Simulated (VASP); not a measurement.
Set up this calculation in VASP 6.6.1, as the native input.

```yaml
Task: single point
Functional: PBEsol
Potentials_or_basis: VASP PAW PBE potentials, release 64 (Si, Ge_d, O)
Cutoff: 600 eV
k_mesh: 1 × 1 × 1, shifted
Occupations: fermi-dirac, width 0.05 eV
Spin: no spin polarisation
Dipole_correction: no
Further_INCAR_settings: LREAL = Auto; ALGO = Normal; EDIFF = 1e-06; NBANDS = 239; ISYM = 0
```

The structure of Si23GeO48 lies in POSCAR:

```
Si23GeO48
1.0
    8.4167240000      0.0000000000      0.0000000000
    0.0000000000      8.4167240000      0.0000000000
    0.0000000000      0.0000000000      8.0726700000
Si Ge O
23 1 48
Direct
    0.9998900000      0.0030720000      0.9975810000
    0.9992950000      0.0021590000      0.3300560000
    0.9995250000      0.0057130000      0.6646860000
    0.0017860000      0.4998260000      0.9997310000
    0.9992390000      0.5010750000      0.3306710000
    0.0005240000      0.5015760000      0.6693860000
    0.5005410000      0.9974870000      0.0003190000
    0.5013390000      0.0047480000      0.6676760000
    0.5045260000      0.5022420000      0.0041430000
    0.5026500000      0.4972330000      0.3344380000
    0.4962520000      0.4999320000      0.6649080000
    0.2501030000      0.2530890000      0.1622460000
    0.2485760000      0.2470320000      0.5029170000
    0.2530990000      0.2457700000      0.8322520000
    0.2523390000      0.7515800000      0.1689660000
    0.2497360000      0.7452790000      0.5038130000
    0.2511460000      0.7537800000      0.8293340000
    0.7456540000      0.2531700000      0.1675350000
    0.7487480000      0.2518250000      0.4971650000
    0.7493720000      0.2492370000      0.8299200000
    0.7496290000      0.7494210000      0.1717290000
    0.7484050000      0.7505140000      0.5001000000
    0.7468530000      0.7549860000      0.8367080000
    0.5037380000      0.9972420000      0.3352430000
    0.1516560000      0.1506080000      0.0009440000
    0.1517880000      0.1535900000      0.3376970000
    0.1562990000      0.1539400000      0.6680590000
    0.1535620000      0.6509780000      0.0031820000
    0.1527310000      0.6497950000      0.3323970000
    0.1541030000      0.6528970000      0.6673590000
    0.6524940000      0.1541220000      0.9984340000
    0.6540370000      0.1527000000      0.3284800000
    0.6549200000      0.1557910000      0.6661350000
    0.6521580000      0.6520870000      0.9963070000
    0.6545980000      0.6526040000      0.3339780000
    0.6511420000      0.6533340000      0.6689600000
    0.3479520000      0.3444980000      0.9989950000
    0.3447910000      0.3487910000      0.3326760000
    0.3426040000      0.3425370000      0.6679260000
    0.3460680000      0.8458290000      0.0001370000
    0.3439120000      0.8484470000      0.3360980000
    0.3463320000      0.8401220000      0.6630450000
    0.8491510000      0.3482350000      0.0033640000
    0.8486720000      0.3486770000      0.3334940000
    0.8501720000      0.3455130000      0.6689340000
    0.8428160000      0.8462780000      0.0014160000
    0.8451210000      0.8437560000      0.3337430000
    0.8486100000      0.8488460000      0.6625590000
    0.0970150000      0.4025210000      0.1666180000
    0.0951580000      0.4043760000      0.4986410000
    0.1002310000      0.4033540000      0.8330190000
    0.0971180000      0.9082000000      0.1657110000
    0.0994380000      0.9018030000      0.4958640000
    0.0964650000      0.9048970000      0.8354390000
    0.5967780000      0.4064360000      0.1703430000
    0.5933760000      0.4043650000      0.5038270000
    0.5949400000      0.4027260000      0.8350800000
    0.5950710000      0.9060910000      0.1653940000
    0.5962280000      0.9015090000      0.5018950000
    0.5943380000      0.9047490000      0.8338860000
    0.4055530000      0.0994430000      0.1676050000
    0.4055470000      0.0964640000      0.4981810000
    0.4029920000      0.0964300000      0.8367730000
    0.4031620000      0.5997500000      0.1647730000
    0.4020450000      0.5988020000      0.4967540000
    0.4034630000      0.5943870000      0.8290100000
    0.9025590000      0.0964550000      0.1631450000
    0.9050540000      0.0942550000      0.4994570000
    0.9081420000      0.0991150000      0.8364380000
    0.9047810000      0.5999150000      0.1661430000
    0.9005800000      0.5908770000      0.4975590000
    0.9038140000      0.5980180000      0.8352890000
```

One way to write it, as run:

INCAR

```
ALGO     = Normal         # electronic algorithm
EDIFF    = 1E-6           # SCF threshold, eV
ENCUT    = 600            # plane-wave cutoff, eV
GGA      = PS             # functional
GGA_COMPAT= False        
ISIF     = 2              # what is computed and relaxed
ISMEAR   = -1             # smearing method
ISYM     = 0            
LASPH    = True           # aspherical terms in the spheres
LCHARG   = False          # write CHGCAR
LREAL    = Auto         
LWAVE    = False          # write WAVECAR
NBANDS   = 239            # bands
NELM     = 120            # most SCF steps
PREC     = Accurate       # precision mode
SIGMA    = 0.05           # smearing width, eV
```

KPOINTS

```
Automatic mesh
0
Gamma
  1 1 1
  0.25 0.25 0.25
```

Potentials or basis: VASP PAW PBE potentials, release 64 (Si, Ge_d, O).

Run with:

```sh
$ cat potpaw_PBE.64/Si/POTCAR potpaw_PBE.64/Ge_d/POTCAR potpaw_PBE.64/O/POTCAR > POTCAR
$ mpirun -np 1 vasp_std > vasp.out
```

It gave:

The pressure is 0.8 GPa. The largest force is 3.596 eV/Å and the band gap on the k mesh is 6.05 eV (least direct gap 6.06 eV).

Caveat: the PAW data sets were made with another functional, which shifts forces and pressure a little; a shifted mesh leaves out Γ, where band edges can lie.

Wall time 30 min on 1 thread of Intel Xeon 8259CL, with other jobs on the host, peak memory 0.91 GiB.
